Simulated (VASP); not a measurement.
# Te2Pt in VASP: notebook

Te2Pt is run at these levels: PBE+D3(BJ); tasks: single point.

Program: VASP 6.6.1. These are calculated values, not measurements. Logs are shortened: lines on timing, memory, paths and dates and some standing lists are left out, and cuts for length are marked.

### Step 1. The cell of the first run

The cell holds a slab with vacuum, 3 atoms: a = 4.132 Å, b = 4.132 Å, c = 32.000 Å, α = 90.00°, β = 90.00°, γ = 120.00°.

### Step 2. Single point, PBE+D3(BJ)

The input, INCAR:

```
PREC = Accurate ; ENCUT = 400
EDIFF = 1E-6 ; ISMEAR = 0
SIGMA = 0.02 ; LREAL = False
LASPH = True ; NELM = 120
ALGO = Normal ; ISIF = 2
LWAVE = False ; LCHARG = False
LDIPOL = True ; IDIPOL = 3
DIPOL = 0.5 0.5 0.500 ; GGA = PE
IVDW = 12 ; NBANDS = 18
GGA_COMPAT = False ; NELMDL = -8
```

The input, KPOINTS:

```
Automatic mesh
0
Gamma
  9 9 1
```

The input, POSCAR:

```
Te2Pt
1.0
    4.1320000000      0.0000000000      0.0000000000
   -2.0660000000      3.5784169684      0.0000000000
    0.0000000000      0.0000000000     32.0000000000
Pt Te
1 2
Direct
    0.0000000000      0.0000000000      0.5000000000
    0.3333333333      0.6666666667      0.5417187500
    0.6666666667      0.3333333333      0.4582812500
```

Potentials or basis: VASP PAW PBE potentials, release 64 (Pt, Te).

Run with:

```console
cat potpaw_PBE.64/Pt/POTCAR potpaw_PBE.64/Te/POTCAR > POTCAR
mpirun -np 1 vasp_std > vasp.out
```

OUTCAR:

```text
PREC = Accurate
   ENCUT = 400
   EDIFF = 1E-6
   ISMEAR = 0
   LREAL = False
   LASPH = True
   NELM = 120
   ISIF = 2
   GGA = PE
   IVDW = 12
   NELMDL = -8
 IVDW          = 12

 ion  position               nearest neighbor table
   1  0.000  0.000  0.500-   2 2.73   3 2.73   2 2.73   3 2.73   3 2.73   2 2.73
   2  0.333  0.667  0.542-   1 2.73   1 2.73   1 2.73   3 3.58   3 3.58   3 3.58
   3  0.667  0.333  0.458-   1 2.73   1 2.73   1 2.73   2 3.58   2 3.58   2 3.58

  LATTYP: Found a hexagonal cell.
 ALAT       =     4.1320000000
 C/A-ratio  =     7.7444336883

  Lattice vectors:

 A1 = (   4.1320000000,   0.0000000000,   0.0000000000)
 A2 = (  -2.0660000000,   3.5784169684,   0.0000000000)
 A3 = (   0.0000000000,   0.0000000000,  32.0000000000)

Analysis of symmetry for initial positions (statically):
=====================================================================
 Subroutine PRICEL returns:
 Original cell was already a primitive cell.

 Routine SETGRP: Setting up the symmetry group for a
 hexagonal supercell.

 Subroutine GETGRP returns: Found 12 space group operations
 (whereof 12 operations were pure point group operations)
 out of a pool of 24 trial point group operations.

The static configuration has the point symmetry D_3d.

Analysis of symmetry for dynamics (positions and initial velocities):
=====================================================================
 Subroutine PRICEL returns:
 Original cell was already a primitive cell.

 Routine SETGRP: Setting up the symmetry group for a
 hexagonal supercell.

 Subroutine GETGRP returns: Found 12 space group operations
 (whereof 12 operations were pure point group operations)
 out of a pool of 24 trial point group operations.

The dynamic configuration has the point symmetry D_3d.

 Subroutine INISYM returns: Found 12 space group operations
 (whereof 12 operations are pure point group operations),
 and found     1 'primitive' translations

----------------------------------------------------------------------------------------

                                     Primitive cell

  volume of cell :     473.1526

  direct lattice vectors                    reciprocal lattice vectors
     4.132000000  0.000000000  0.000000000     0.242013553  0.139726590  0.000000000
    -2.066000000  3.578416968  0.000000000     0.000000000  0.279453180  0.000000000
     0.000000000  0.000000000 32.000000000     0.000000000  0.000000000  0.031250000

  length of vectors
     4.132000000  4.132000000 32.000000000     0.279453180  0.279453180  0.031250000

  position of ions in fractional coordinates (direct lattice)
     0.000000000  0.000000000  0.500000000
     0.333333333  0.666666667  0.541718750
     0.666666667  0.333333333  0.458281250

  ion indices of the primitive-cell ions
   primitive index   ion index
                 1           1
                 2           2
                 3           3

----------------------------------------------------------------------------------------

 KPOINTS: Automatic mesh

Automatic generation of k-mesh.
 Grid dimensions read from file:
 generate k-points for:    9    9    1

 Generating k-lattice:

  Cartesian coordinates                     Fractional coordinates (reciprocal lattice)
     0.026890395  0.015525177  0.000000000     0.111111111  0.000000000  0.000000000
     0.000000000  0.031050353  0.000000000     0.000000000  0.111111111  0.000000000
     0.000000000  0.000000000  0.031250000     0.000000000  0.000000000  1.000000000

  Length of vectors
     0.031050353  0.031050353  0.031250000

  Shift w.r.t. Gamma in fractional coordinates (k-lattice)
     0.000000000  0.000000000  0.000000000

 Subroutine IBZKPT returns following result:
 ===========================================

 Found     12 irreducible k-points:

 Following reciprocal coordinates:
            Coordinates               Weight
  0.000000  0.000000  0.000000      1.000000
  0.111111  0.000000  0.000000      6.000000
  0.222222  0.000000  0.000000      6.000000
  0.333333  0.000000  0.000000      6.000000
  0.444444  0.000000  0.000000      6.000000
  0.111111  0.111111  0.000000      6.000000
  0.222222  0.111111  0.000000     12.000000
  0.333333  0.111111  0.000000     12.000000
  0.444444  0.111111  0.000000      6.000000
  0.222222  0.222222  0.000000      6.000000
  0.333333  0.222222  0.000000     12.000000
  0.333333  0.333333  0.000000      2.000000
   k-points           NKPTS =     12   k-points in BZ     NKDIM =     12   number of bands    NBANDS=     18
   number of dos      NEDOS =    301   number of ions     NIONS =      3
   total plane-waves  NPLWV = 164640
   dimension x,y,z NGX =    28 NGY =   28 NGZ =  210
   dimension x,y,z NGXF=    56 NGYF=   56 NGZF=  420
   ions per type =               1   2
   NGX,Y,Z   is equivalent  to a cutoff of  11.27, 11.27, 10.91 a.u.
   NGXF,Y,Z  is equivalent  to a cutoff of  22.53, 22.53, 21.82 a.u.
 SYSTEM =  unknown system
   PREC   = accura    normal or accurate (medium, high low for compatibility)
   ISTART =      0    job   : 0-new  1-cont  2-samecut
   ICHARG =      2    charge: 1-file 2-atom 10-const
   ISPIN  =      1    spin polarized calculation?
   LNONCOLLINEAR =      F non collinear calculations
   LSORBIT =      F    spin-orbit coupling
   LASPH  =      T    aspherical Exc in radial PAW
   ENCUT  =  400.0 eV  29.40 Ry    5.42 a.u.   6.74  6.74 52.18*2*pi/ulx,y,z
   NELM   =    120;   NELMIN=  2; NELMDL= -8     # of ELM steps
   EDIFF  = 0.1E-05   stopping-criterion for ELM
   LREAL  =      F    real-space projection
   EDIFFG = 0.1E-04   stopping-criterion for IOM
   NSW    =      0    number of steps for IOM
   IBRION =     -1    ionic relax: 0-MD 1-quasi-New 2-CG
   NFREE  =      0    steps in history (QN), initial steepest desc. (CG)
   ISIF   =      2    stress and relaxation
   ISYM   =      2    0-nonsym 1-usesym 2-fastsym
   POTIM  = 0.5000    time-step for ionic-motion
   TEBEG  =    0.0;   TEEND  =   0.0 temperature during run
   PSTRESS=    0.0 pullay stress
   NELECT =      22.0000    total number of electrons
   NUPDOWN=      -1.0000    fix difference up-down
   EMIN   =  10.00;   EMAX   =-10.00  energy-range for DOS
   EFERMI =   0.00;   METHOD = LEGACY
   ISMEAR =     0;   SIGMA  =   0.02  broadening in eV -4-tet -1-fermi 0-gaus
   EFERMI_NEDOS =   21; number of points for ismear=-14 and -15
   IALGO  =     38    algorithm
   IMIX   =      4    mixing-type and parameters
     AMIX     =   0.40;   BMIX     =  1.00
     AMIX_MAG =   1.60;   BMIX_MAG =  1.00
  volume/ion in A,a.u.               =     157.72      1064.33
  Fermi-wavevector in a.u.,A,eV,Ry     =   0.588684  1.112451  4.715078  0.346548
  Thomas-Fermi vector in A             =   1.636044
   LORBIT       =      0    0 simple, 1 ext, 2 COOP (PROOUT), +10 PAW based schemes
   GGA     = PE    functional components
   LHFCALC =     F    Hartree Fock is set to
   AEXX    =    0.0000 exact exchange contribution
   IVDW    =    12    specifies the selected vdW correction
   LEPSILON=     F    determine dielectric tensor
   LRPA    =     F    only Hartree local field effects (RPA)
 non-spin polarized calculation
 Gauss-broadening in eV      SIGMA  =   0.02
  energy-cutoff  :      400.00
  volume of cell :      473.15
 maximum number of plane-waves:      8625
 NGX is ok and might be reduce to    28
   NGX = 13   NGY = 13   NGZ =105

 number of electron      21.9999990 magnetization

 dipolmoment           0.000000      0.000000     -0.000000 electrons x Angstroem

 Free energy of the ion-electron system (eV)
  ---------------------------------------------------
  ext. energy  EPLUGINS =         0.00000000
  ---------------------------------------------------
  free energy    TOTEN  =       -13.43217994 eV

  energy without entropy =      -13.43217994  energy(sigma->0) =      -13.43217994

 E-fermi :  -2.7578     XC(G=0):  -2.1306

 val. band max:       -2.8623498726   @ k =   0.1111   0.1111   0.0000
 cond. band min:      -2.1479382336   @ k =   0.2222   0.0000   0.0000
 fundamental gap:      0.7144116390
 Fermi energy:        -2.7577599849

 k-point     1 :       0.0000    0.0000    0.0000
  band No.  band energies     occupation
      1     -15.4527      2.00000
      2     -13.4127      2.00000
      3      -7.7910      2.00000
      4      -7.7910      2.00000
      5      -7.5366      2.00000
      6      -5.9654      2.00000
[... 10 lines left out ...]
     17       1.9853      0.00000
     18       2.2515      0.00000

 k-point     2 :       0.1111    0.0000    0.0000
  band No.  band energies     occupation
      1     -15.3328      2.00000
      2     -13.4245      2.00000
      3      -7.7963      2.00000
      4      -7.7249      2.00000
      5      -7.4435      2.00000
      6      -6.0771      2.00000
[... 10 lines left out ...]
     17       2.1626      0.00000
     18       2.3138      0.00000

 k-point     3 :       0.2222    0.0000    0.0000
  band No.  band energies     occupation
      1     -14.9943      2.00000
      2     -13.4642      2.00000
      3      -7.7787      2.00000
      4      -7.5548      2.00000
      5      -7.2499      2.00000
      6      -6.4969      2.00000
[... 10 lines left out ...]
     17       2.6333      0.00000
     18       2.8531      0.00000

 k-point     4 :       0.3333    0.0000    0.0000
  band No.  band energies     occupation
      1     -14.5115      2.00000
      2     -13.5454      2.00000
      3      -8.0447      2.00000
      4      -7.3783      2.00000
      5      -7.2604      2.00000
      6      -6.5425      2.00000
[... 10 lines left out ...]
     17       3.0516      0.00000
     18       3.3848      0.00000

 k-point     5 :       0.4444    0.0000    0.0000
  band No.  band energies     occupation
      1     -14.0307      2.00000
      2     -13.7073      2.00000
      3      -8.6318      2.00000
      4      -7.2993      2.00000
      5      -6.8715      2.00000
      6      -6.4255      2.00000
[... 10 lines left out ...]
     17       3.6087      0.00000
     18       4.1580      0.00000

 k-point     6 :       0.1111    0.1111    0.0000
  band No.  band energies     occupation
      1     -15.1033      2.00000
      2     -13.4498      2.00000
      3      -7.7735      2.00000
      4      -7.6136      2.00000
      5      -7.2960      2.00000
      6      -6.2506      2.00000
[... 10 lines left out ...]
     17       2.4963      0.00000
     18       2.6185      0.00000

 k-point     7 :       0.2222    0.1111    0.0000
  band No.  band energies     occupation
      1     -14.6908      2.00000
      2     -13.5057      2.00000
      3      -7.7414      2.00000
      4      -7.4996      2.00000
      5      -7.2705      2.00000
      6      -6.5673      2.00000
[... 10 lines left out ...]
     17       3.0762      0.00000
     18       3.2333      0.00000

 k-point     8 :       0.3333    0.1111    0.0000
  band No.  band energies     occupation
      1     -14.2068      2.00000
      2     -13.6089      2.00000
      3      -8.3020      2.00000
      4      -7.4122      2.00000
      5      -7.0686      2.00000
      6      -6.4215      2.00000
[... 10 lines left out ...]
     17       3.4546      0.00000
     18       3.9299      0.00000

 k-point     9 :       0.4444    0.1111    0.0000
  band No.  band energies     occupation
      1     -13.8355      2.00000
      2     -13.8028      2.00000
      3      -8.6425      2.00000
      4      -7.3707      2.00000
      5      -6.7325      2.00000
      6      -6.4776      2.00000
[... 10 lines left out ...]
     17       3.6617      0.00000
     18       3.8764      0.00000

 k-point    10 :       0.2222    0.2222    0.0000
  band No.  band energies     occupation
      1     -14.2739      2.00000
      2     -13.5701      2.00000
      3      -7.9319      2.00000
      4      -7.5563      2.00000
      5      -7.2500      2.00000
      6      -6.4756      2.00000
[... 10 lines left out ...]
     17       3.7507      0.00000
     18       3.7967      0.00000

 k-point    11 :       0.3333    0.2222    0.0000
  band No.  band energies     occupation
      1     -13.8961      2.00000
      2     -13.6701      2.00000
      3      -8.3620      2.00000
      4      -7.4878      2.00000
      5      -7.2054      2.00000
      6      -6.3860      2.00000
[... 10 lines left out ...]
     17       4.1425      0.00000
     18       4.3101      0.00000

 k-point    12 :       0.3333    0.3333    0.0000
  band No.  band energies     occupation
      1     -13.7274      2.00000
      2     -13.7274      2.00000
      3      -8.2959      2.00000
      4      -7.5258      2.00000
      5      -7.5258      2.00000
      6      -6.3406      2.00000
[... 10 lines left out ...]
     17       4.1697      0.00000
     18       4.3754      0.00000

------------------------ aborting loop because EDIFF is reached ----------------------------------------

 vacuum level on the upper side and lower side of the slab       (xc-potential included)        -0.080        -0.080

 Edisp (eV)   -0.96628

 E8    (eV) :    -0.4724

  FORCE on cell =-STRESS in cart. coord.  units (eV):
  Direction    XX          YY          ZZ          XY          YZ          ZX
  --------------------------------------------------------------------------------------
  -------------------------------------------------------------------------------------
  Total      -3.02520    -3.02520    -0.23532    -0.00000    -0.00000     0.00000
  in kB     -10.24386   -10.24386    -0.79682    -0.00000    -0.00000     0.00000
  external pressure =       -7.09 kB  Pullay stress =        0.00 kB

 VOLUME and BASIS-vectors are now :
 -----------------------------------------------------------------------------
  energy-cutoff  :      400.00
  volume of cell :      473.15
      direct lattice vectors                 reciprocal lattice vectors
     4.132000000  0.000000000  0.000000000     0.242013553  0.139726590  0.000000000
    -2.066000000  3.578416968  0.000000000     0.000000000  0.279453180  0.000000000
     0.000000000  0.000000000 32.000000000     0.000000000  0.000000000  0.031250000

 POSITION                                       TOTAL-FORCE (eV/Angst)
 -----------------------------------------------------------------------------------
      0.00000      0.00000     16.00000        -0.000000      0.000000      0.000000
     -0.00000      2.38561     17.33500         0.000000     -0.000000     -0.080490
      2.06600      1.19281     14.66500        -0.000000      0.000000      0.080490
 -----------------------------------------------------------------------------------
    total drift:                               -0.000000      0.000000     -0.000000

  FREE ENERGIE OF THE ION-ELECTRON SYSTEM (eV)
  ---------------------------------------------------
  free  energy   TOTEN  =       -14.3984634195 eV

  energy  without entropy=      -14.3984634195  energy(sigma->0) =      -14.39846342

 vacuum level on the upper side and lower side of the slab         1.969         1.969
```

Wall time 2.5 min (1 thread of Intel Xeon 8481C, shared host); peak memory 0.44 GiB.

What came out:

| Property | Result |
| --- | --- |
| Free energy | -14.3985 eV |
| Largest force | 0.080 eV/Å |
| Band gap on the k mesh | 0.71 eV (least direct gap 0.76 eV) |
| Dispersion energy per atom | -0.322 eV |

Forces in eV/Å, atoms in the order of the input:
```
Pt   0.000  0.000  0.000
Te   0.000  0.000 -0.080
Te   0.000  0.000  0.080
```

Caveat: spin-orbit coupling is left out, which moves the levels of the heavy elements.

### Step 3. Single point, PBE+D3(BJ)

This run uses another cell than the first one.

The input, INCAR:

```
SYSTEM = Te2Pt
ALGO = Normal ; DIPOL = 0.5 0.5 0.500
EDIFF = 1E-6 ; ENCUT = 400
GGA = PE ; GGA_COMPAT = .FALSE.
IDIPOL = 3 ; ISIF = 2
ISMEAR = 0 ; IVDW = 12
LASPH = .TRUE. ; LCHARG = .FALSE.
LDIPOL = .TRUE. ; LREAL = .FALSE.
LWAVE = .FALSE. ; NBANDS = 18
NELM = 120 ; NELMDL = -8
PREC = Accurate ; SIGMA = 0.02
```

The input, KPOINTS:

```
k-points
0
G
  9 9 1
  0 0 0
```

The input, POSCAR:

```
Te2Pt
1.0
    3.9730000000      0.0000000000      0.0000000000
   -1.9865000000      3.4407189292      0.0000000000
    0.0000000000      0.0000000000     32.0000000000
Pt Te
1 2
Direct
    0.0000000000      0.0000000000      0.5000000000
    0.3333333333      0.6666666667      0.5451562500
    0.6666666667      0.3333333333      0.4548437500
```

Potentials or basis: VASP PAW PBE potentials, release 64 (Pt, Te).

Run with:

```console
cat potpaw_PBE.64/Pt/POTCAR potpaw_PBE.64/Te/POTCAR > POTCAR
mpirun -np 1 vasp_std > vasp.out
```

Run time: 2.2 min. Hardware: 1 thread of Intel Xeon 8481C, shared host; peak memory 0.45 GiB.

Results (log left out):

```yaml
Free_energy: -14.4977 eV
Largest_force: 0.404 eV/Å
Band_gap_on_the_k_mesh: 0.56 eV (least direct gap 1.16 eV)
Dispersion_energy_per_atom: -0.344 eV
```

Forces in eV/Å, atoms in the order of the input:
```
Pt   0.000  0.000  0.000
Te   0.000  0.000 -0.404
Te   0.000  0.000  0.404
```

Levels at points of the mesh, in eV from the valence-band top:
```
           k point  band 8  band 9  band 10  band 11  band 12  band 13  band 14  band 15
(0.00, 0.00, 0.00)   -2.13   -0.91     0.00     0.00     2.25     2.25     3.66     4.05
```

Caveat: spin-orbit coupling is left out, which moves the levels of the heavy elements.

### Step 4. Single point, PBE+D3(BJ)

This run uses another cell than the first one.

The input, INCAR:

```
SYSTEM = Te2Pt
PREC = Accurate
ENCUT = 400
EDIFF = 1E-6
ISMEAR = 0
SIGMA = 0.02
LREAL = .False.
LASPH = .True.
NELM = 120
ALGO = Normal
ISIF = 2
LWAVE = .False.
LCHARG = .True.
LDIPOL = .True.
IDIPOL = 3
DIPOL = 0.5 0.5 0.500
GGA = PE
IVDW = 12
LELF = .True.
LVHAR = .True.
LVACPOTAV = .True.
NBANDS = 18
GGA_COMPAT = .False.
NELMDL = -8
```

The input, KPOINTS:

```
Automatic mesh
0
Gamma
  9 9 1
  0 0 0
```

The input, POSCAR:

```
Te2Pt
1.0
    3.8940000000      0.0000000000      0.0000000000
   -1.9470000000      3.3723029223      0.0000000000
    0.0000000000      0.0000000000     32.0000000000
Pt Te
1 2
Direct
    0.0000000000      0.0000000000      0.5000000000
    0.3333333333      0.6666666667      0.5462968750
    0.6666666667      0.3333333333      0.4537031250
```

Run with:

```console
cat potpaw_PBE.64/Pt/POTCAR potpaw_PBE.64/Te/POTCAR > POTCAR
mpirun -np 1 vasp_std > vasp.out
```

Run time: 3 min. Hardware: 1 thread of Intel Xeon 8481C, shared host; peak memory 0.44 GiB.

The run converged. Its results:

| Quantity | Value |
| --- | --- |
| Free energy | -14.4740 eV |
| Largest force | 0.347 eV/Å |
| Band gap on the k mesh | 0.31 eV (least direct gap 1.03 eV) |
| Dispersion energy per atom | -0.356 eV |
| Ionisation potential of the upper face | 4.40 eV |

Forces in eV/Å, atoms in the order of the input:
```
Pt   0.000  0.000  0.000
Te   0.000  0.000 -0.347
Te   0.000  0.000  0.347
```

Levels at points of the mesh, in eV from the valence-band top:
```
           k point  band 8  band 9  band 10  band 11  band 12  band 13  band 14  band 15
(0.00, 0.00, 0.00)   -2.44   -1.25     0.00     0.00     2.23     2.23     3.50     3.92
```

Caveat: spin-orbit coupling is left out, which moves the levels of the heavy elements.

(Part 1 of 2 ends here.)
